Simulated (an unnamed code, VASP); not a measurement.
RbBr3 in VASP and in the unnamed code

```xyz
4
Lattice="-2.3540 2.3540 6.7089 2.3540 -2.3540 6.7089 2.3540 2.3540 -6.7089" Properties=species:S:1:pos:R:3 pbc="T T T"
Rb    0.0000    0.0000    0.0000
Br    0.0000    2.3540    3.3545
Br    2.3540    0.0000    3.3545
Br    0.0000    0.0000    6.7089
```

Alike in both runs: task single point; functional LDA; k mesh 14 × 14 × 14; occupations gaussian, width 0.1 eV; no spin polarisation.

|  | VASP | unnamed code |
| --- | --- | --- |
| version | VASP 6.6.1 | unnamed code |
| potentials or method | VASP PAW LDA potentials, release 64 (Rb_sv, Br) | scalar-relativistic, plane waves, PAW |
| plane-wave cutoff (eV) | 520 | 420 |
| valence electrons in the cell | 30 | 30 |

|  | VASP | unnamed code | unnamed code less VASP |
| --- | --- | --- | --- |
| gap on the k mesh at the Fermi level (eV) | none | none | - |
| pressure (GPa) | -3.7 | -3.7 | -0.02 |
| traceless stress, the component that is largest in VASP (GPa) | 1.66 | 1.68 | +0.027 |

LDA's correlation is that of Perdew and Zunger in VASP and of Perdew and Wang (1992) in the unnamed code. A gap of «none» marks a metal or a gap that the smearing closes.
